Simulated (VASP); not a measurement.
# SiB4C (P4/mmm) in VASP: a series of runs, part 2 of 3

VASP 6.6.1. Earlier steps stand in the parts before.

## 3. Single point, PBE, collinear spin

This run uses another cell than the first one, of 8.78 Å³/atom.

File INCAR:

```
PREC = Accurate
ENCUT = 520
EDIFF = 1E-7
ISMEAR = 0
SIGMA = 0.1
LREAL = False
LASPH = True
NELM = 150
ALGO = Normal
ISIF = 2
LWAVE = False
LCHARG = False
ISPIN = 2
MAGMOM = 0 0 0 0 0 1
LORBIT = 11
GGA = PE
NBANDS = 23
```

File KPOINTS:

```
regular mesh
0
Gamma
  6 6 4
```

File POSCAR:

```
SiB4C
1.0
    3.1560375600      0.0000000000      0.0000000000
    0.0000000000      3.1560375600      0.0000000000
    0.0000000000      0.0000000000      5.2883065800
Si B C
1 4 1
Direct
    0.0000000000      0.0000000000      0.0000000000
    0.0000000000      0.0000000000      0.5993260100
    0.5000000000      0.5000000000      0.0993470000
    0.5000000000      0.5000000000      0.9006530000
    0.0000000000      0.0000000000      0.4006739900
    0.5000000000      0.5000000000      0.5000000000
```

Potentials or basis: VASP PAW PBE potentials, release 64 (Si, B, C).

Command:

```bash
$ cat potpaw_PBE.64/Si/POTCAR potpaw_PBE.64/B/POTCAR potpaw_PBE.64/C/POTCAR > POTCAR
$ mpirun -np 1 vasp_std > vasp.out
```

OUTCAR:

```text
PREC = Accurate
   ENCUT = 520
   EDIFF = 1E-7
   ISMEAR = 0
   LREAL = False
   LASPH = True
   NELM = 150
   ISIF = 2
   ISPIN = 2
   LORBIT = 11
   GGA = PE

 ion  position               nearest neighbor table
   1  0.000  0.000  0.000-   2 2.12   5 2.12   4 2.29   3 2.29   3 2.29   4 2.29   3 2.29   4 2.29
                             3 2.29   4 2.29
   2  0.000  0.000  0.599-   5 1.05   1 2.12
   3  0.500  0.500  0.099-   4 1.05   6 2.12   1 2.29   1 2.29   1 2.29   1 2.29
   4  0.500  0.500  0.901-   3 1.05   6 2.12   1 2.29   1 2.29   1 2.29   1 2.29
   5  0.000  0.000  0.401-   2 1.05   1 2.12
   6  0.500  0.500  0.500-   3 2.12   4 2.12

 -----------------------------------------------------------------------------
|                                                                             |
|           W    W    AA    RRRRR   N    N  II  N    N   GGGG   !!!           |
|           W    W   A  A   R    R  NN   N  II  NN   N  G    G  !!!           |
|           W    W  A    A  R    R  N N  N  II  N N  N  G       !!!           |
|           W WW W  AAAAAA  RRRRR   N  N N  II  N  N N  G  GGG   !            |
|           WW  WW  A    A  R   R   N   NN  II  N   NN  G    G                |
|           W    W  A    A  R    R  N    N  II  N    N   GGGG   !!!           |
|                                                                             |
|     The distance between some ions is very small. Please check the          |
|     nearest-neighbor list in the OUTCAR file.                               |
|     I HOPE YOU KNOW WHAT YOU ARE DOING!                                     |
|                                                                             |
 -----------------------------------------------------------------------------

  LATTYP: Found a simple tetragonal cell.
 ALAT       =     3.1560375600
 C/A-ratio  =     1.6756158567

  Lattice vectors:

 A1 = (   3.1560375600,   0.0000000000,   0.0000000000)
 A2 = (   0.0000000000,   3.1560375600,   0.0000000000)
 A3 = (   0.0000000000,   0.0000000000,   5.2883065800)

Analysis of symmetry for initial positions (statically):
=====================================================================
 Subroutine PRICEL returns:
 Original cell was already a primitive cell.

 Routine SETGRP: Setting up the symmetry group for a
 simple tetragonal supercell.

 Subroutine GETGRP returns: Found 16 space group operations
 (whereof 16 operations were pure point group operations)
 out of a pool of 16 trial point group operations.

The static configuration has the point symmetry D_4h.

Analysis of symmetry for dynamics (positions and initial velocities):
=====================================================================
 Subroutine PRICEL returns:
 Original cell was already a primitive cell.

 Routine SETGRP: Setting up the symmetry group for a
 simple tetragonal supercell.

 Subroutine GETGRP returns: Found 16 space group operations
 (whereof 16 operations were pure point group operations)
 out of a pool of 16 trial point group operations.

The dynamic configuration has the point symmetry D_4h.

Analysis of structural, dynamic, and magnetic symmetry:
=====================================================================
 Subroutine PRICEL returns:
 Original cell was already a primitive cell.

 Routine SETGRP: Setting up the symmetry group for a
 simple tetragonal supercell.

 Subroutine GETGRP returns: Found 16 space group operations
 (whereof 16 operations were pure point group operations)
 out of a pool of 16 trial point group operations.

The overall configuration has the point symmetry D_4h.

[... 122 lines left out ...]
   EFERMI_NEDOS =   21; number of points for ismear=-14 and -15
   IALGO  =     38    algorithm
   IMIX   =      4    mixing-type and parameters
     AMIX     =   0.40;   BMIX     =  1.00
     AMIX_MAG =   1.60;   BMIX_MAG =  1.00
  volume/ion in A,a.u.               =       8.78        59.24
  Fermi-wavevector in a.u.,A,eV,Ry     =   1.185453  2.240182 19.120266  1.405300
  Thomas-Fermi vector in A             =   2.321647
   LORBIT       =     11    0 simple, 1 ext, 2 COOP (PROOUT), +10 PAW based schemes
   GGA     = PE    functional components
   LHFCALC =     F    Hartree Fock is set to
   AEXX    =    0.0000 exact exchange contribution
   IVDW    =     0    specifies the selected vdW correction
   LEPSILON=     F    determine dielectric tensor
   LRPA    =     F    only Hartree local field effects (RPA)
 spin polarized calculation
 Gauss-broadening in eV      SIGMA  =   0.10
  energy-cutoff  :      520.00
  volume of cell :       52.67
 maximum number of plane-waves:      1452
 NGX is ok and might be reduce to    24

 number of electron      20.0000001 magnetization       0.0000256

 number of electron      20.0000001 magnetization      -0.0000131

 Free energy of the ion-electron system (eV)
  ---------------------------------------------------
  ext. energy  EPLUGINS =         0.00000000
  ---------------------------------------------------
  free energy    TOTEN  =       -15.25992941 eV

  energy without entropy =      -15.25628828  energy(sigma->0) =      -15.25810884

 E-fermi :   6.8370     XC(G=0): -11.3653

 val. band max:        6.7736157993   @ k =   0.1667   0.1667   0.2500
 cond. band min:       6.9419417825   @ k =   0.5000   0.0000   0.5000
 fundamental gap:      0.1683259832
 Fermi energy:         6.8370302403

 spin component 1

 k-point     1 :       0.0000    0.0000    0.0000
  band No.  band energies     occupation
      1      -8.3862      1.00000
      2      -5.4623      1.00000
      3      -2.0021      1.00000
      4       1.8686      1.00000
      5       1.8686      1.00000
      6       2.5864      1.00000
[... 589 lines left out ...]
     21      18.1417      0.00000
     22      19.7290      0.00000

 [... further k-points ...]

 spin component 2

 k-point     1 :       0.0000    0.0000    0.0000
  band No.  band energies     occupation
      1      -8.3862      1.00000
      2      -5.4623      1.00000
      3      -2.0021      1.00000
      4       1.8686      1.00000
      5       1.8686      1.00000
      6       2.5864      1.00000
[... 589 lines left out ...]
     21      18.1417      0.00000
     22      19.6782      0.00000

 [... further k-points ...]

 [bands above 22 left out]

------------------------ aborting loop because EDIFF is reached ----------------------------------------

  FORCE on cell =-STRESS in cart. coord.  units (eV):
  Direction    XX          YY          ZZ          XY          YZ          ZX
  --------------------------------------------------------------------------------------
  -------------------------------------------------------------------------------------
  Total        0.7313572      0.7313572     80.3071643      0.0000000      0.0000000     -0.0000000
  in kB       22.2453471     22.2453471   2442.6650713      0.0000000      0.0000000     -0.0000000
  external PRESSURE =     829.0519218 kB  Pullay stress =       0.0000000 kB

 VOLUME and BASIS-vectors are now :
 -----------------------------------------------------------------------------
  energy-cutoff  :      520.00
  volume of cell :       52.67
      direct lattice vectors                 reciprocal lattice vectors
     3.156037560  0.000000000  0.000000000     0.316853010  0.000000000  0.000000000
     0.000000000  3.156037560  0.000000000     0.000000000  0.316853010  0.000000000
     0.000000000  0.000000000  5.288306580     0.000000000  0.000000000  0.189096450

 POSITION                                       TOTAL-FORCE (eV/Angst)
 -----------------------------------------------------------------------------------
      0.00000      0.00000      0.00000        -0.000000      0.000000      0.000000
      0.00000      0.00000      3.16942        -0.000000      0.000000     49.461809
      1.57802      1.57802      0.52538         0.000000     -0.000000     46.875627
      1.57802      1.57802      4.76293        -0.000000     -0.000000    -46.875627
      0.00000      0.00000      2.11889        -0.000000      0.000000    -49.461809
      1.57802      1.57802      2.64415        -0.000000      0.000000      0.000000
 -----------------------------------------------------------------------------------
    total drift:                                0.000000     -0.000000      0.000000

  FREE ENERGIE OF THE ION-ELECTRON SYSTEM (eV)
  ---------------------------------------------------
  free  energy   TOTEN  =       -15.2599294053 eV

  energy  without entropy=      -15.2562882754  energy(sigma->0) =      -15.25810884

 total charge

# of ion       s       p       d       tot
------------------------------------------
    1        0.730   0.806   0.000   1.535
    2        0.942   1.553   0.000   2.494
    3        0.864   1.621   0.000   2.484
    4        0.864   1.621   0.000   2.484
    5        0.942   1.553   0.000   2.494
    6        0.976   1.074   0.000   2.050
--------------------------------------------------
tot          5.316   8.227   0.000  13.543

 magnetization (x)

# of ion       s       p       d       tot
------------------------------------------
    1        0.000   0.000   0.000   0.000
    2        0.000   0.000   0.000   0.000
    3        0.000   0.000   0.000   0.000
    4        0.000   0.000   0.000   0.000
    5        0.000   0.000   0.000   0.000
    6       -0.000  -0.000   0.000  -0.000
--------------------------------------------------
tot         -0.000  -0.000   0.000  -0.000
```

OSZICAR:

```text
N       E                     dE             d eps       ncg     rms          rms(c)
DAV:   1     0.512179304502E+02    0.51218E+02   -0.86474E+03  2760   0.741E+02
DAV:   2    -0.225152851812E+02   -0.73733E+02   -0.68701E+02  3556   0.165E+02
DAV:   3    -0.255416501271E+02   -0.30264E+01   -0.29938E+01  3384   0.278E+01
DAV:   4    -0.255556530918E+02   -0.14003E-01   -0.14001E-01  3090   0.225E+00
DAV:   5    -0.255557277957E+02   -0.74704E-04   -0.74703E-04  3541   0.163E-01    0.178E+01
DAV:   6    -0.160240309773E+02    0.95317E+01   -0.20969E+01  3009   0.243E+01    0.722E+00
DAV:   7    -0.153786669135E+02    0.64536E+00   -0.46452E+00  3264   0.102E+01    0.313E+00
DAV:   8    -0.152658795137E+02    0.11279E+00   -0.49103E-01  3020   0.360E+00    0.129E+00
DAV:   9    -0.152600444598E+02    0.58351E-02   -0.45538E-02  3217   0.122E+00    0.427E-01
DAV:  10    -0.152601103838E+02   -0.65924E-04   -0.41077E-03  3250   0.334E-01    0.144E-01
DAV:  11    -0.152600074206E+02    0.10296E-03   -0.35875E-04  3223   0.117E-01    0.686E-02
DAV:  12    -0.152599363492E+02    0.71071E-04   -0.81552E-05  3278   0.513E-02    0.295E-02
DAV:  13    -0.152599280841E+02    0.82651E-05   -0.90021E-06  3117   0.177E-02    0.139E-02
DAV:  14    -0.152599290109E+02   -0.92681E-06   -0.14295E-06  3217   0.677E-03    0.747E-03
DAV:  15    -0.152599293937E+02   -0.38279E-06   -0.44517E-07  3026   0.391E-03    0.160E-03
DAV:  16    -0.152599294053E+02   -0.11588E-07   -0.67202E-08  1703   0.141E-03
   1 F= -.15259929E+02 E0= -.15258109E+02  d E =-.364113E-02  mag=    -0.0000
```

stdout:

```text
POSCAR found type information on POSCAR SiB C
 POSCAR found :  3 types and       6 ions
 scaLAPACK will be used
 LDA part: xc-table for (Slater+PW92), standard interpolation
 -----------------------------------------------------------------------------
|                                                                             |
|           W    W    AA    RRRRR   N    N  II  N    N   GGGG   !!!           |
|           W    W   A  A   R    R  NN   N  II  NN   N  G    G  !!!           |
|           W    W  A    A  R    R  N N  N  II  N N  N  G       !!!           |
|           W WW W  AAAAAA  RRRRR   N  N N  II  N  N N  G  GGG   !            |
|           WW  WW  A    A  R   R   N   NN  II  N   NN  G    G                |
|           W    W  A    A  R    R  N    N  II  N    N   GGGG   !!!           |
|                                                                             |
|     The distance between some ions is very small. Please check the          |
|     nearest-neighbor list in the OUTCAR file.                               |
|     I HOPE YOU KNOW WHAT YOU ARE DOING!                                     |
|                                                                             |
 -----------------------------------------------------------------------------

 POSCAR, INCAR and KPOINTS ok, starting setup
 FFT: planning ... GRIDC
 FFT: planning ... GRID_SOFT
 FFT: planning ... GRID
 WAVECAR not read
 entering main loop
```

Run time: 23 s. Hardware: 1 thread of Intel Xeon 6975P-C (Granite Rapids), shared host; peak memory 0.2 GiB.

What came out:

```
Free energy                                           : -15.2599 eV
Pressure                                              : 82.9 GPa
Largest force                                         : 49.462 eV/Å
Band gap on the k mesh                                : zero (filled and empty bands overlap)
Net moment                                            : 0.00 μB per cell
Valence electrons inside the program's atomic spheres : Si 1.53; B 2.49, 2.48 (each value once); C 2.05
```

Forces in eV/Å, atoms in the order of the input:
```
Si    0.000   0.000   0.000
B     0.000   0.000  49.462
B     0.000   0.000  46.876
B     0.000   0.000 -46.876
B     0.000   0.000 -49.462
C     0.000   0.000   0.000
```

Levels at points of the mesh, in eV from the Fermi level:
Spin up:
```csv
k point,band 6,band 7,band 8,band 9,band 10,band 11,band 12,band 13,band 14,band 15
"(0.00, 0.00, 0.00)",-4.25,-3.82,-2.43,-2.43,-0.28,3.13,3.40,4.23,4.36,4.60
"(0.50, 0.00, 0.00)",-5.62,-3.34,-0.90,-0.52,0.15,0.51,0.72,1.53,3.52,4.03
"(0.50, 0.50, 0.00)",-6.08,-5.37,-5.37,-4.34,-3.86,0.23,0.23,2.20,3.69,5.75
"(0.00, 0.00, 0.50)",-4.52,-3.87,-3.31,-3.31,-1.67,2.82,3.07,3.63,4.79,4.79
"(0.50, 0.00, 0.50)",-3.98,-3.21,-1.23,-0.82,-0.66,0.10,0.72,1.90,2.43,2.48
"(0.50, 0.50, 0.50)",-7.40,-6.49,-6.49,-3.55,-2.83,1.13,3.07,3.26,3.26,5.53
```
Spin down:
```tsv
k point	band 8	band 9	band 10	band 11	band 12	band 13
(0.00, 0.00, 0.00)	-2.43	-2.43	-0.28	3.13	3.40	4.23
(0.50, 0.00, 0.00)	-0.90	-0.52	0.15	0.51	0.72	1.53
(0.50, 0.50, 0.00)	-5.37	-4.34	-3.86	0.23	0.23	2.20
(0.00, 0.00, 0.50)	-3.31	-3.31	-1.67	2.82	3.07	3.63
(0.50, 0.00, 0.50)	-1.23	-0.82	-0.66	0.10	0.72	1.90
(0.50, 0.50, 0.50)	-6.49	-3.55	-2.83	1.13	3.07	3.26
```

Caveat: atoms lie so close that the PAW spheres overlap strongly, which falsifies energies and pressures; the stress differs along the axes, from 2 to 244 GPa; forces of over 1 eV/Å act on the atoms, so gaps and moduli don't describe the material at rest.

(Part 2 of 3 ends here.)

The gap in the log of VASP goes by the Fermi energy; the results here count the filled bands.